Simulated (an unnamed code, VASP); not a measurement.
## Si: VASP beside the unnamed code

Contents of INCAR:

```
PREC = Accurate ; ENCUT = 600
EDIFF = 1E-6 ; ISMEAR = 0
SIGMA = 0.1 ; LREAL = F
LASPH = T ; NELM = 60
ALGO = Fast ; ISIF = 3
LWAVE = F ; LCHARG = F
GGA = PE ; IBRION = 2
NSW = 100 ; EDIFFG = -0.01
```

KPOINTS

```
Automatic mesh
0
Gamma
  24 24 24
```

Contents of POSCAR:

```
Si
1.0
   -1.6192437695      1.7544823499      3.0912011677
    1.6192437695     -1.7544823499      3.0912011677
    1.6192437695      1.7544823499     -3.0912011677
Si
2
Direct
    0.3084517017      0.8084517017      0.5000000000
    0.6915482983      0.1915482983      0.5000000000
```

Input for the unnamed code:

```yaml
crystal:
  lattice:
    - [-1.6192437695, 1.7544823499, 3.0912011677]
    - [1.6192437695, -1.7544823499, 3.0912011677]
    - [1.6192437695, 1.7544823499, -3.0912011677]
  atoms:
    - { symbol: Si, position: [0.3084517017, 0.8084517017, 0.5] }
    - { symbol: Si, position: [0.6915482983, 0.1915482983, 0.5] }
basis:
  ecutwfc: 420
kpoints:
  mp_grid: { grid: [24, 24, 24] }
hamiltonian:
  xc: pbe
scf:
  occupations: { method: gaussian, width: 0.1 }
output:
  forces: true
  stress: true
  eigenvalues: true
  write_density: true
  write_potential: true
  elf: true
  volumetric_format: npy
relax:
  adjacent_minimum: "off"
  f_tol: 0.01
  max_steps: 80
  cell: { stress_tol: 0.05 }
```

Alike in both runs: task relaxation of cell and atoms; functional PBE; k mesh 24 × 24 × 24; occupations gaussian, width 0.1 eV; no spin polarisation.

|  | VASP | unnamed code |
| --- | --- | --- |
| version | VASP 6.6.1 | unnamed code |
| potentials or method | VASP PAW PBE potentials, release 64 (Si) | scalar-relativistic, plane waves, PAW |
| plane-wave cutoff (eV) | 600 | 420 |
| valence electrons in the cell | 8 | 8 |

```csv
,VASP,unnamed code,unnamed code less VASP
"gap on the k mesh at the Fermi level, each at its own relaxed structure (eV)",none,none,-
relaxed volume (Å³/atom),17.59,17.60,+0.010
relaxed length of the cell vector where the two differ most in proportion (Å),3.907,3.908,+0.0010
```

A gap of «none» marks a metal or a gap that the smearing closes.

Run times:

|  | VASP | unnamed code |
| --- | --- | --- |
| wall time | not given | 5.5 min |
| run on | 1 core | 1 thread |
| processor | virtual AMD Turin | Arm Neoverse N1 |
| launch command | `mpirun -np 1 vasp_std > vasp.out` | `dft run input.yaml --threads 1 --pin off --max-ram 2560MiB --backend cpu --events-out ev --progress --plain --runs-dir out` |

Each time is that of a single run on a shared host, so it is rough. The unnamed code's time covers its whole relaxation, of 5 steps. The unnamed code was a development build.
